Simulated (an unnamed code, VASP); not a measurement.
CdTe in VASP and in the unnamed code

```xyz
2
Lattice="0.0000 3.2792 3.2792 3.2792 0.0000 3.2792 3.2792 3.2792 0.0000" Properties=species:S:1:pos:R:3 pbc="T T T"
Cd    0.0000    0.0000    0.0000
Te    1.6396    1.6396    1.6396
```

Alike in both runs: functional r2SCAN; k mesh 8 × 8 × 8; occupations gaussian, width 0.02 eV; no spin polarisation.

The unnamed code relaxed the structure, and its values are those at the end. VASP's run is a single point on that final structure, the one shown.

|  | VASP | unnamed code |
| --- | --- | --- |
| version | VASP 6.6.1 | unnamed code |
| potentials or method | VASP PAW PBE potentials, release 64 (Cd, Te) | scalar-relativistic, plane waves, PAW |
| plane-wave cutoff (eV) | 550 | 500 |
| valence electrons in the cell | 18 | 36 |

|  | VASP | unnamed code | unnamed code less VASP |
| --- | --- | --- | --- |
| gap on the k mesh at the Fermi level (eV) | 1.16 | 1.16 | +0.003 |
| least direct gap on the mesh (eV) | 1.16 | 1.16 | +0.003 |
| pressure (GPa) | 0.1 | 0.0 | -0.08 |

VASP's potentials were made for PBE, not for r2SCAN. The functional is the same, so the differences come from potentials, cutoffs and numerics. VASP's potentials hold 18 valence electrons a cell and the unnamed code's 36, so a difference there can come from the potentials and not from the codes.

Spin-orbit coupling is off throughout.

How long it took:

|  | VASP | unnamed code |
| --- | --- | --- |
| wall time | not given | 17 s |
| run on | 1 core | 4 threads |
| processor | Intel Xeon 8259CL | Arm Neoverse V2 |
| launch command | `mpirun -np 1 vasp_std > vasp.out` | `dft run input.yaml --threads 4 --pin off --max-ram 12288MiB --backend cpu --events-out ev --progress --plain --runs-dir out` |

Each time is that of a single run on a host shared with other jobs, which can slow it. The unnamed code's time covers its whole relaxation, of 5 steps. The unnamed code was a development build.
